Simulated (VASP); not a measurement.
# SiGe in VASP: further runs

Runs on SiGe. Level: PBE+D3(BJ). Tasks: single point.

Everything below comes from runs of VASP 6.6.1. Logs are shortened: lines on timing, memory, paths and dates and some standing lists are left out, and cuts for length are marked.

## Step 1: The cell of the first run

The cell holds a slab with vacuum, 2 atoms: a = 3.725 Å, b = 3.725 Å, c = 28.000 Å, α = 90.00°, β = 90.00°, γ = 120.00°.

## Step 2: Single point, PBE+D3(BJ)

INCAR reads:

```
SYSTEM = SiGe
PREC = Accurate
ENCUT = 410
EDIFF = 1E-6
ISMEAR = 0
SIGMA = 0.1
LREAL = .False.
LASPH = .True.
NELM = 120
ALGO = Normal
ISIF = 2
LWAVE = .False.
LCHARG = .False.
LDIPOL = .True.
IDIPOL = 3
DIPOL = 0.5 0.5 0.500
GGA = PE
IVDW = 12
NBANDS = 16
GGA_COMPAT = .False.
NELMDL = -8
```

KPOINTS reads:

```
regular mesh
0
Gamma
  12 12 1
  0 0 0
```

POSCAR reads:

```
SiGe
1.0
    3.7250000000      0.0000000000      0.0000000000
   -1.8625000000      3.2259446291      0.0000000000
    0.0000000000      0.0000000000     28.0000000000
Si Ge
1 1
Direct
    0.3333333333      0.6666666667      0.5076607143
    0.6666666667      0.3333333333      0.4923392857
```

Potentials or basis: VASP PAW PBE potentials, release 64 (Si, Ge_d).

Started as:

```
> cat potpaw_PBE.64/Si/POTCAR potpaw_PBE.64/Ge_d/POTCAR > POTCAR
> mpirun -np 1 vasp_std > vasp.out
```

OUTCAR:

```text
SYSTEM = SiGe
   PREC = Accurate
   ENCUT = 410
   EDIFF = 1E-6
   ISMEAR = 0
   LREAL = .False.
   LASPH = .True.
   NELM = 120
   ISIF = 2
   GGA = PE
   IVDW = 12
   NELMDL = -8
 IVDW          = 12

 ion  position               nearest neighbor table
   1  0.333  0.667  0.508-   2 2.19   2 2.19   2 2.19
   2  0.667  0.333  0.492-   1 2.19   1 2.19   1 2.19

  LATTYP: Found a hexagonal cell.
 ALAT       =     3.7250000000
 C/A-ratio  =     7.5167785235

  Lattice vectors:

 A1 = (   3.7250000000,   0.0000000000,   0.0000000000)
 A2 = (  -1.8625000000,   3.2259446291,   0.0000000000)
 A3 = (   0.0000000000,   0.0000000000,  28.0000000000)

Analysis of symmetry for initial positions (statically):
=====================================================================
 Subroutine PRICEL returns:
 Original cell was already a primitive cell.

 Routine SETGRP: Setting up the symmetry group for a
 hexagonal supercell.

 Subroutine GETGRP returns: Found  6 space group operations
 (whereof  6 operations were pure point group operations)
 out of a pool of 24 trial point group operations.

The static configuration has the point symmetry C_3v.

Analysis of symmetry for dynamics (positions and initial velocities):
=====================================================================
 Subroutine PRICEL returns:
 Original cell was already a primitive cell.

 Routine SETGRP: Setting up the symmetry group for a
 hexagonal supercell.

 Subroutine GETGRP returns: Found  6 space group operations
 (whereof  6 operations were pure point group operations)
 out of a pool of 24 trial point group operations.

The dynamic configuration has the point symmetry C_3v.

 Subroutine INISYM returns: Found  6 space group operations
 (whereof  6 operations are pure point group operations),
 and found     1 'primitive' translations

----------------------------------------------------------------------------------------

                                     Primitive cell

  volume of cell :     336.4660

  direct lattice vectors                    reciprocal lattice vectors
     3.725000000  0.000000000  0.000000000     0.268456376  0.154993361  0.000000000
    -1.862500000  3.225944629  0.000000000     0.000000000  0.309986722  0.000000000
     0.000000000  0.000000000 28.000000000     0.000000000  0.000000000  0.035714286

  length of vectors
     3.725000000  3.725000000 28.000000000     0.309986722  0.309986722  0.035714286

  position of ions in fractional coordinates (direct lattice)
[... 81 lines left out ...]
   POTIM  = 0.5000    time-step for ionic-motion
   TEBEG  =    0.0;   TEEND  =   0.0 temperature during run
   PSTRESS=    0.0 pullay stress
   NELECT =      18.0000    total number of electrons
   NUPDOWN=      -1.0000    fix difference up-down
   EMIN   =  10.00;   EMAX   =-10.00  energy-range for DOS
   EFERMI =   0.00;   METHOD = LEGACY
   ISMEAR =     0;   SIGMA  =   0.10  broadening in eV -4-tet -1-fermi 0-gaus
   EFERMI_NEDOS =   21; number of points for ismear=-14 and -15
   IALGO  =     38    algorithm
   IMIX   =      4    mixing-type and parameters
     AMIX     =   0.40;   BMIX     =  1.00
     AMIX_MAG =   1.60;   BMIX_MAG =  1.00
  volume/ion in A,a.u.               =     168.23      1135.29
  Fermi-wavevector in a.u.,A,eV,Ry     =   0.616858  1.165693  5.177206  0.380514
  Thomas-Fermi vector in A             =   1.674737
   LORBIT       =      0    0 simple, 1 ext, 2 COOP (PROOUT), +10 PAW based schemes
   GGA     = PE    functional components
   LHFCALC =     F    Hartree Fock is set to
   AEXX    =    0.0000 exact exchange contribution
   IVDW    =    12    specifies the selected vdW correction
   LEPSILON=     F    determine dielectric tensor
   LRPA    =     F    only Hartree local field effects (RPA)
 non-spin polarized calculation
 Gauss-broadening in eV      SIGMA  =   0.10
  energy-cutoff  :      410.00
  volume of cell :      336.47
 maximum number of plane-waves:      6380
 NGX is ok and might be reduce to    28
   NGX = 13   NGY = 13   NGZ = 93

 dipolmoment           0.000000      0.000000     -0.002264 electrons x Angstroem

 number of electron      17.9999986 magnetization

 dipolmoment           0.000000      0.000000      0.003049 electrons x Angstroem

 Free energy of the ion-electron system (eV)
  ---------------------------------------------------
  ext. energy  EPLUGINS =         0.00000000
  ---------------------------------------------------
  free energy    TOTEN  =        -8.41790049 eV

  energy without entropy =       -8.41640077  energy(sigma->0) =       -8.41715063

 E-fermi :  -3.1831     XC(G=0):  -1.6668

 val. band max:       -3.2040315017   @ k =   0.3333   0.3333   0.0000
 cond. band min:      -3.1620756774   @ k =   0.3333   0.3333   0.0000
 fundamental gap:      0.0419558243
 Fermi energy:        -3.1830535897

 k-point     1 :       0.0000    0.0000    0.0000
  band No.  band energies     occupation
      1     -27.6914      2.00000
      2     -27.6691      2.00000
      3     -27.6691      2.00000
      4     -27.6328      2.00000
      5     -27.6328      2.00000
      6     -15.4763      2.00000
[... 338 lines left out ...]
      3     -27.6626      2.00000
      4     -27.6326      2.00000
      5     -27.6305      2.00000
      6     -12.2447      2.00000
[... 8 lines left out ...]
     15       4.2799      0.00000
     16       5.0465      0.00000

------------------------ aborting loop because EDIFF is reached ----------------------------------------

 vacuum level on the upper side and lower side of the slab       (xc-potential included)         0.014        -0.031

 Edisp (eV)   -0.37984

 E8    (eV) :    -0.1753

  FORCE on cell =-STRESS in cart. coord.  units (eV):
  Direction    XX          YY          ZZ          XY          YZ          ZX
  --------------------------------------------------------------------------------------
  -------------------------------------------------------------------------------------
  Total       5.42314     5.42314     0.26046     0.00000     0.00000     0.00000
  in kB      25.82381    25.82381     1.24024     0.00000     0.00000     0.00000
  external pressure =       17.63 kB  Pullay stress =        0.00 kB

 VOLUME and BASIS-vectors are now :
 -----------------------------------------------------------------------------
  energy-cutoff  :      410.00
  volume of cell :      336.47
      direct lattice vectors                 reciprocal lattice vectors
     3.725000000  0.000000000  0.000000000     0.268456376  0.154993361  0.000000000
    -1.862500000  3.225944629  0.000000000     0.000000000  0.309986722  0.000000000
     0.000000000  0.000000000 28.000000000     0.000000000  0.000000000  0.035714286

 POSITION                                       TOTAL-FORCE (eV/Angst)
 -----------------------------------------------------------------------------------
     -0.00000      2.15063     14.21450        -0.000000      0.000000      0.735325
      1.86250      1.07531     13.78550         0.000000     -0.000000     -0.735325
 -----------------------------------------------------------------------------------
    total drift:                                0.000001     -0.000001      0.000330

  FREE ENERGIE OF THE ION-ELECTRON SYSTEM (eV)
  ---------------------------------------------------
  free  energy   TOTEN  =        -8.7977414199 eV

  energy  without entropy=       -8.7962416990  energy(sigma->0) =       -8.79699156

 vacuum level on the upper side and lower side of the slab         1.245         1.199
```

OSZICAR:

```text
N       E                     dE             d eps       ncg     rms          rms(c)
DAV:   1     0.831462414354E+02    0.83146E+02   -0.74413E+03   720   0.798E+02
DAV:   2    -0.593114920148E+00   -0.83739E+02   -0.80975E+02   768   0.185E+02
DAV:   3    -0.843436206599E+01   -0.78412E+01   -0.78171E+01   816   0.712E+01
[... 16 lines left out ...]
DAV:  20    -0.841782600795E+01   -0.62296E-04   -0.24415E-06   640   0.443E-03    0.103E-03
DAV:  21    -0.841788247294E+01   -0.56465E-04   -0.45888E-06   616   0.516E-03    0.758E-04
DAV:  22    -0.841788792339E+01   -0.54505E-05   -0.75074E-08   624   0.148E-03    0.452E-04
DAV:  23    -0.841789978928E+01   -0.11866E-04   -0.46882E-07   584   0.187E-03    0.468E-04
DAV:  24    -0.841790048790E+01   -0.69862E-06   -0.82677E-09   656   0.102E-03
   1 F= -.87977414E+01 E0= -.87969916E+01  d E =-.149972E-02
```

stdout:

```text
POSCAR found type information on POSCAR SiGe
 POSCAR found :  2 types and       2 ions
 scaLAPACK will be used
 LDA part: xc-table for (Slater+PW92), standard interpolation
 POSCAR, INCAR and KPOINTS ok, starting setup
 FFT: planning ... GRIDC
 FFT: planning ... GRID_SOFT
 FFT: planning ... GRID
 WAVECAR not read
 entering main loop
```

Wall time 3.1 min (1 thread of Intel Xeon (Emerald Rapids), shared host); peak memory 0.42 GiB.

What came out:

```yaml
Free_energy: -8.7977 eV
Largest_force: 0.735 eV/Å
Band_gap_on_the_k_mesh: 0.04 eV
Dispersion_energy_per_atom: -0.190 eV
```

Forces in eV/Å, atoms in the order of the input:
```
Si   0.000  0.000  0.735
Ge   0.000  0.000 -0.735
```

Caveat: semilocal functionals underestimate gaps, and a narrow one can read as zero.

[end of part 1 of 2]
